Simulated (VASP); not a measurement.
# BeSe2 (R3m) in VASP: single point with PBE

Aim: the single point of BeSe2 with PBE.

Program: VASP 6.6.1. These are calculated values, not measurements. Logs are shortened: lines on timing, memory, paths and dates and some standing lists are left out, and cuts for length are marked.

### Step 1. The cell of the first run

The structure is trigonal, space group R3m (No. 160). The conventional cell has a = 3.535 Å, b = 3.535 Å, c = 15.953 Å, α = 90.00°, β = 90.00°, γ = 120.00°. Be (site symmetry 3m) has 6 Se at 2.41 to 2.42 Å within 3.2 Å. Se (site symmetry 3m) has 3 Be at 2.41 Å and 1 Se at 2.59 Å within 3.2 Å. Se (site symmetry 3m) has 3 Be at 2.42 Å and 1 Se at 2.59 Å within 3.2 Å.

The cell was generated, and may not be a known phase.

### Step 2. Single point, PBE

Input file INCAR:

```
  PREC = Accurate
  ENCUT = 600
  EDIFF = 1E-6
  ISMEAR = 0
  SIGMA = 0.2
  LREAL = False
  LASPH = True
  NELM = 120
  ALGO = Normal
  ISIF = 2
  LWAVE = False
  LCHARG = True
  GGA = PE
  LELF = True
  LVHAR = True
  NBANDS = 14
  GGA_COMPAT = False
```

Input file KPOINTS:

```
Automatic mesh
0
Gamma
  7 7 7
```

Input file POSCAR:

```
BeSe2
1.0
    1.7675539742      1.0204977628      5.3176629800
   -1.7675539742      1.0204977628      5.3176629800
    0.0000000000     -2.0409955256      5.3176629800
Be Se
1 2
Direct
    0.3322929015      0.3322929015      0.3322929015
    0.5848177445      0.5848177445      0.5848177445
    0.7471226840      0.7471226840      0.7471226840
```

Potentials or basis: VASP PAW PBE potentials, release 64 (Be, Se).

Launch:

```
cat potpaw_PBE.64/Be/POTCAR potpaw_PBE.64/Se/POTCAR > POTCAR
mpirun -np 1 vasp_std > vasp.out
```

OUTCAR:

```text
PREC = Accurate
   ENCUT = 600
   EDIFF = 1E-6
   ISMEAR = 0
   LREAL = False
   LASPH = True
   NELM = 120
   ISIF = 2
   GGA = PE

 ion  position               nearest neighbor table
   1  0.332  0.332  0.332-   2 2.41   2 2.41   2 2.41   3 2.42   3 2.42   3 2.42
   2  0.585  0.585  0.585-   1 2.41   1 2.41   1 2.41   3 2.59
   3  0.747  0.747  0.747-   1 2.42   1 2.42   1 2.42   2 2.59

  LATTYP: Found a trigonal (rhomboedric) cell.
 ALAT       =     5.6958934597
 COS(alpha) =     0.8074020547

  Lattice vectors:

 A1 = (   1.7675539742,   1.0204977628,   5.3176629800)
 A2 = (  -1.7675539742,   1.0204977628,   5.3176629800)
 A3 = (   0.0000000000,  -2.0409955256,   5.3176629800)

Analysis of symmetry for initial positions (statically):
=====================================================================
 Subroutine PRICEL returns:
 Original cell was already a primitive cell.

 Routine SETGRP: Setting up the symmetry group for a
 trigonal (rhombohedral) supercell.

 Subroutine GETGRP returns: Found  6 space group operations
 (whereof  6 operations were pure point group operations)
 out of a pool of 12 trial point group operations.

The static configuration has the point symmetry C_3v.

Analysis of symmetry for dynamics (positions and initial velocities):
=====================================================================
 Subroutine PRICEL returns:
 Original cell was already a primitive cell.

 Routine SETGRP: Setting up the symmetry group for a
 trigonal (rhombohedral) supercell.

 Subroutine GETGRP returns: Found  6 space group operations
 (whereof  6 operations were pure point group operations)
 out of a pool of 12 trial point group operations.

The dynamic configuration has the point symmetry C_3v.

 Subroutine INISYM returns: Found  6 space group operations
 (whereof  6 operations are pure point group operations),
 and found     1 'primitive' translations

----------------------------------------------------------------------------------------

                                     Primitive cell

  volume of cell :      57.5515

  direct lattice vectors                    reciprocal lattice vectors
     1.767553974  1.020497763  5.317662980     0.282876793  0.163318993  0.062684178
    -1.767553974  1.020497763  5.317662980    -0.282876793  0.163318993  0.062684178
     0.000000000 -2.040995526  5.317662980     0.000000000 -0.326637985  0.062684178

  length of vectors
     5.695893460  5.695893460  5.695893460     0.332598376  0.332598376  0.332598376

  position of ions in fractional coordinates (direct lattice)
[... 96 lines left out ...]
   ISMEAR =     0;   SIGMA  =   0.20  broadening in eV -4-tet -1-fermi 0-gaus
   EFERMI_NEDOS =   21; number of points for ismear=-14 and -15
   IALGO  =     38    algorithm
   IMIX   =      4    mixing-type and parameters
     AMIX     =   0.40;   BMIX     =  1.00
     AMIX_MAG =   1.60;   BMIX_MAG =  1.00
  volume/ion in A,a.u.               =      19.18       129.46
  Fermi-wavevector in a.u.,A,eV,Ry     =   1.021955  1.931216 14.209825  1.044393
  Thomas-Fermi vector in A             =   2.155608
   LORBIT       =      0    0 simple, 1 ext, 2 COOP (PROOUT), +10 PAW based schemes
   GGA     = PE    functional components
   LHFCALC =     F    Hartree Fock is set to
   AEXX    =    0.0000 exact exchange contribution
   IVDW    =     0    specifies the selected vdW correction
   LEPSILON=     F    determine dielectric tensor
   LRPA    =     F    only Hartree local field effects (RPA)
 non-spin polarized calculation
 Gauss-broadening in eV      SIGMA  =   0.20
  energy-cutoff  :      600.00
  volume of cell :       57.55
 maximum number of plane-waves:      1941
 NGX is ok and might be reduce to    48
   NGX = 23   NGY = 23   NGZ = 23

 number of electron      14.0000000 magnetization

 Free energy of the ion-electron system (eV)
  ---------------------------------------------------
  ext. energy  EPLUGINS =         0.00000000
  ---------------------------------------------------
  free energy    TOTEN  =       -10.98519294 eV

  energy without entropy =      -10.95618909  energy(sigma->0) =      -10.97069101

 E-fermi :   4.3118     XC(G=0):  -9.6160

 val. band max:        4.2494169436   @ k =  -0.4286   0.4286   0.2857
 cond. band min:       4.3152405097   @ k =  -0.4286   0.4286   0.1429
 fundamental gap:      0.0658235661
 Fermi energy:         4.3118287306

 k-point     1 :       0.0000    0.0000    0.0000
  band No.  band energies     occupation
      1     -11.1465      2.00000
      2      -8.1688      2.00000
      3      -2.2310      2.00000
      4       2.8651      2.00000
      5       2.8651      2.00000
      6       4.6046      0.03842
      7       4.6046      0.03842
      8       5.7549      0.00000
      9       7.2073      0.00000
     10       8.9360      0.00000
     11       8.9360      0.00000
     12      10.4645      0.00000
     13      14.0096      0.00000
     14      14.0122      0.00000
[... 377 lines left out ...]
      1     -10.4444      2.00000
      2      -8.2803      2.00000
      3      -0.6032      2.00000
      4      -0.0394      2.00000
      5       1.5216      2.00000
      6       2.2040      2.00000
      7       4.0310      1.95293
      8       4.6367      0.02162
      9       8.8277      0.00000
     10       8.8946      0.00000
     11       9.8938      0.00000
     12      11.0245      0.00000
     13      12.2222      0.00000
     14      13.2139      0.00000

 [... further k-points ...]

------------------------ aborting loop because EDIFF is reached ----------------------------------------

  FORCE on cell =-STRESS in cart. coord.  units (eV):
  Direction    XX          YY          ZZ          XY          YZ          ZX
  --------------------------------------------------------------------------------------
  -------------------------------------------------------------------------------------
  Total       -0.0141008     -0.0141008      0.1350912      0.0000000      0.0000000     -0.0000000
  in kB       -0.3925510     -0.3925510      3.7608039      0.0000000      0.0000000     -0.0000000
  external PRESSURE =       0.9919006 kB  Pullay stress =       0.0000000 kB

 VOLUME and BASIS-vectors are now :
 -----------------------------------------------------------------------------
  energy-cutoff  :      600.00
  volume of cell :       57.55
      direct lattice vectors                 reciprocal lattice vectors
     1.767553974  1.020497763  5.317662980     0.282876793  0.163318993  0.062684178
    -1.767553974  1.020497763  5.317662980    -0.282876793  0.163318993  0.062684178
     0.000000000 -2.040995526  5.317662980     0.000000000 -0.326637985  0.062684178

 POSITION                                       TOTAL-FORCE (eV/Angst)
 -----------------------------------------------------------------------------------
      0.00000      0.00000      5.30106         0.000000      0.000000     -0.009095
      0.00000      0.00000      9.32959         0.000000     -0.000000     -0.035701
      0.00000      0.00000     11.91884         0.000000      0.000000      0.044796
 -----------------------------------------------------------------------------------
    total drift:                                0.000000      0.000000      0.000030

  FREE ENERGIE OF THE ION-ELECTRON SYSTEM (eV)
  ---------------------------------------------------
  free  energy   TOTEN  =       -10.9851929352 eV

  energy  without entropy=      -10.9561890924  energy(sigma->0) =      -10.97069101
```

OSZICAR:

```text
N       E                     dE             d eps       ncg     rms          rms(c)
DAV:   1     0.582634938343E+02    0.58263E+02   -0.63321E+03  1232   0.949E+02
DAV:   2    -0.688894042929E+01   -0.65152E+02   -0.60345E+02  1594   0.153E+02
DAV:   3    -0.110661747631E+02   -0.41772E+01   -0.41274E+01  1644   0.431E+01
DAV:   4    -0.111018179301E+02   -0.35643E-01   -0.35615E-01  1448   0.450E+00
DAV:   5    -0.111020662470E+02   -0.24832E-03   -0.24829E-03  1660   0.383E-01    0.517E+00
DAV:   6    -0.110021330900E+02    0.99933E-01   -0.10783E-01  1436   0.181E+00    0.294E+00
DAV:   7    -0.109846707908E+02    0.17462E-01   -0.74164E-02  1628   0.154E+00    0.570E-01
DAV:   8    -0.109851159996E+02   -0.44521E-03   -0.75015E-03  1346   0.571E-01    0.107E-01
DAV:   9    -0.109851751055E+02   -0.59106E-04   -0.44325E-04  1682   0.145E-01    0.391E-02
DAV:  10    -0.109851825410E+02   -0.74355E-05   -0.34062E-05  1466   0.354E-02    0.124E-02
DAV:  11    -0.109851926296E+02   -0.10089E-04   -0.96543E-06  1592   0.208E-02    0.384E-03
DAV:  12    -0.109851929352E+02   -0.30553E-06   -0.76634E-07  1198   0.544E-03
   1 F= -.10985193E+02 E0= -.10970691E+02  d E =-.290038E-01
```

Wall time 2.5 min (1 thread of Intel Xeon (Emerald Rapids), shared host); peak memory 0.32 GiB.

What came out:

- Free energy: -10.9852 eV
- Pressure: 0.1 GPa
- Largest force: 0.045 eV/Å
- Band gap on the k mesh: zero (bands 7 and 8 overlap by 0.94 eV)

Forces in eV/Å, atoms in the order of the input:
```
Be   0.000  0.000 -0.009
Se   0.000  0.000 -0.036
Se   0.000  0.000  0.045
```

Stress tensor (GPa, compression positive):
```
-0.04  0.00  0.00
 0.00 -0.04  0.00
 0.00  0.00  0.38
```

The gap in the log of VASP goes by the Fermi energy; the results here count the filled bands.